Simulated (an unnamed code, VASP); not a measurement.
**Two plane-wave programs on CdSe**

File INCAR:

```
SYSTEM = CdSe
ALGO = Normal
DIPOL = 0.5 0.5 0.500
EDIFF = 1E-6
ENCUT = 400
GGA = PE
GGA_COMPAT = .False.
IDIPOL = 3
ISIF = 2
ISMEAR = 0
LASPH = .True.
LCHARG = .True.
LDIPOL = .True.
LORBIT = 11
LORBMOM = .True.
LREAL = .False.
LSORBIT = .True.
LUSENCCL = .False.
LVACPOTAV = .True.
LVHAR = .True.
LWAVE = .False.
MAGMOM = 0 0 0 0 0 0 0 0 0 0 0 0 0 0 0 0 0 0 0 0 0 0 0 0 0 0 0 0 0 0 0 0 0 0 0 0 0 0 0 0 0 0 0 0 0 0 0 0 0 0 0 0 0 0
NBANDS = 190
NELM = 200
NELMDL = -8
PREC = Accurate
SIGMA = 0.03
```

KPOINTS

```
k-points
0
Gamma
  6 4 1
  0 0 0
```

POSCAR

```
CdSe
1.0
    4.3815181346      0.0000000000      0.0000000000
    0.0000000000      6.1964023198      0.0000000000
    0.0000000000      0.0000000000     31.5260668499
Cd Se
9 9
Direct
    0.0000000000      0.0599166586      0.2386613837
    0.5000000000      0.4870927102      0.2877510005
    0.0000000000     -0.0081036085      0.3625731107
    0.5000000000      0.4888531325      0.4299037653
    0.0000000000     -0.0081864445      0.5000003348
    0.5000000000      0.4888525045      0.5700969296
    0.0000000000     -0.0081046946      0.6374273930
    0.5000000000      0.4870933692      0.7122498755
    0.0000000000      0.0599154611      0.7613395057
    0.5000000000      0.2593608839      0.2163451093
    0.0000000000      0.7383293554      0.2929577718
    0.5000000000      0.2436341276      0.3598502583
    0.0000000000      0.7392517069      0.4310235070
    0.5000000000      0.2415196386      0.5000003273
    0.0000000000      0.7392506406      0.5689769764
    0.5000000000      0.2436341565      0.6401509332
    0.0000000000      0.7383297636      0.7070426769
    0.5000000000      0.2593606385      0.7836555850
```

Input for the unnamed code:

```yaml
crystal:
  lattice:
    - [4.3815181346, 0.0, 0.0]
    - [0.0, 6.1964023198, 0.0]
    - [0.0, 0.0, 31.5260668499]
  atoms:
    - { symbol: Cd, position: [0.0, 0.0599166586, 0.2386613837] }
    - { symbol: Se, position: [0.5, 0.2593608839, 0.2163451093] }
    - { symbol: Cd, position: [0.5, 0.4870927102, 0.2877510005] }
    - { symbol: Se, position: [0.0, 0.7383293554, 0.2929577718] }
    - { symbol: Cd, position: [0.0, -0.0081036085, 0.3625731107] }
    - { symbol: Se, position: [0.5, 0.2436341276, 0.3598502583] }
    - { symbol: Cd, position: [0.5, 0.4888531325, 0.4299037653] }
    - { symbol: Se, position: [0.0, 0.7392517069, 0.431023507] }
    - { symbol: Cd, position: [0.0, -0.0081864445, 0.5000003348] }
    - { symbol: Se, position: [0.5, 0.2415196386, 0.5000003273] }
    - { symbol: Cd, position: [0.5, 0.4888525045, 0.5700969296] }
    - { symbol: Se, position: [0.0, 0.7392506406, 0.5689769764] }
    - { symbol: Cd, position: [0.0, -0.0081046946, 0.637427393] }
    - { symbol: Se, position: [0.5, 0.2436341565, 0.6401509332] }
    - { symbol: Cd, position: [0.5, 0.4870933692, 0.7122498755] }
    - { symbol: Se, position: [0.0, 0.7383297636, 0.7070426769] }
    - { symbol: Cd, position: [0.0, 0.0599154611, 0.7613395057] }
    - { symbol: Se, position: [0.5, 0.2593606385, 0.783655585] }
basis:
  ecutwfc: 420
kpoints:
  mp_grid: { grid: [6, 4, 1] }
hamiltonian:
  xc: pbe
  pseudopotentials: { kind: paw_fr, paw: { folder: soft_1 } }
scf:
  occupations: { method: gaussian, width: 0.03 }
  n_extra_bands: 24
  max_iter: 160
output:
  forces: true
  eigenvalues: true
  write_density: true
  write_potential: true
  elf: true
  volumetric_format: npy
magnetization:
  noncollinear: true
  spin_orbit: true
efield:
  axis: 3
  dipole_correction: true
```

Alike in both runs: task single point; functional PBE; k mesh 6 × 4 × 1; occupations gaussian, width 0.03 eV; non-collinear spin, spin-orbit coupling.

|  | VASP | unnamed code |
| --- | --- | --- |
| version | VASP 6.6.1 | unnamed code |
| potentials or method | VASP PAW PBE potentials, release 64 (Cd, Se) | plane waves, PAW |
| plane-wave cutoff (eV) | 400 | 420 |
| valence electrons in the cell | 162 | 324 |

|  | VASP | unnamed code | unnamed code less VASP |
| --- | --- | --- | --- |
| rms of the force components (eV/Å) | 0.009 | 0.003 | -0.0056 |

VASP's potentials hold 162 valence electrons a cell and the unnamed code's 324, so a difference there can come from the potentials and not from the codes. The unnamed code's warnings: xc potential rough in thin density.

Run times:

- unnamed code: 28 min of wall time on 4 threads of an Intel Xeon at 2.5 GHz (Skylake/Cascade Lake), started by `dft run input.yaml --threads 4 --pin off --max-ram 12288MiB --backend cpu --events-out ev --progress --plain --runs-dir out`.

Each time is that of a single run on a host shared with other jobs, which can slow it. A run may also have computed things that aren't shown. The unnamed code was a development build.
